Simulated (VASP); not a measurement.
Set up this calculation in VASP 6.6.1, as the native input.

| Quantity | Value |
| --- | --- |
| Task | single point |
| Functional | PBE |
| Potentials or basis | VASP PAW PBE potentials, release 64 (Ho_3, O), 4f in core |
| Cutoff | 600 eV |
| k mesh | 7 × 7 × 7 |
| Occupations | gaussian, width 0.2 eV |
| Spin | no spin polarisation |
| Dipole correction | no |
| Mended | yes |
| Further INCAR settings | ALGO = Normal; EDIFF = 1e-06; NBANDS = 19 |

The structure of Ho2O lies in POSCAR:

```
Ho2O
1.0
   -1.8469473950      1.8469473950      6.6377950236
    1.8469473950     -1.8469473950      6.6377950236
    1.8469473950      1.8469473950     -6.6377950236
Ho O
2 1
Direct
    0.8502117661      0.8502117661      0.0000000000
    0.1497882339      0.1497882339      0.0000000000
    0.0000000000      0.0000000000      0.0000000000
```

The cell was built from a structure type or drawn by symmetry, and may not be a known phase.

One way to write it, as run:

INCAR

```
ALGO = Normal
EDIFF = 1E-6
ENCUT = 600
GGA = PE
GGA_COMPAT = False
ISIF = 2
ISMEAR = 0
LASPH = True
LCHARG = False
LMAXMIX = 6
LREAL = False
LWAVE = False
NBANDS = 19
NELM = 200
PREC = Accurate
SIGMA = 0.2
```

KPOINTS

```
k-points
0
Gamma
  7 7 7
```

Potentials or basis: VASP PAW PBE potentials, release 64 (Ho_3, O), 4f in core.

Launch:

```sh
$ cat potpaw_PBE.64/Ho_3/POTCAR potpaw_PBE.64/O/POTCAR > POTCAR
$ mpirun -np 1 vasp_std > vasp.out
```

It gave:

| Property | Result |
| --- | --- |
| Pressure | 1.0 GPa |
| Largest force | 0.327 eV/Å |
| Band gap on the k mesh | zero (bands 12 and 13 overlap by 0.51 eV) |

Caveat: spin-orbit coupling is left out, which moves the levels of the heavy elements; the 4f electrons are frozen in the core, so they carry no moment and show no levels; the run has no spin polarisation.

It took 4.9 min on 1 thread of Intel(R) Xeon(R) Platinum 8488C (Sapphire Rapids) (shared host), peak memory 0.52 GiB.
